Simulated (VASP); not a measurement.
BiB, 2 atoms in the cell. The cell holds a slab with vacuum, 2 atoms: a = 3.855 Å, b = 3.855 Å, c = 24.600 Å, α = 90.00°, β = 90.00°, γ = 120.00°. 

```yaml
Program: VASP 6.6.1
Task: single point
Functional: LDA
Potentials_or_basis: VASP PAW LDA potentials, release 64 (B, Bi_d)
Cutoff: 420 eV
k_mesh: 6 × 6 × 1
Occupations: gaussian, width 0.01 eV
Spin: no spin polarisation
Dipole_correction: yes
Further_INCAR_settings: ALGO = Normal; EDIFF = 1e-06; NBANDS = 16; NELMDL = -8
```

Potentials or basis: VASP PAW LDA potentials, release 64 (B, Bi_d).

Launch:

```bash
$ cat potpaw_LDA.64/B/POTCAR potpaw_LDA.64/Bi_d/POTCAR > POTCAR
$ mpirun -np 1 vasp_std > vasp.out
```

Hardware: 1 thread of Intel Xeon 8259CL, on a shared host.

How long does it take, and how much memory?

It took 79 s on 1 thread of Intel Xeon 8259CL, on a shared host, peak memory 0.26 GiB. Counts: scf iterations 24, k points 7.
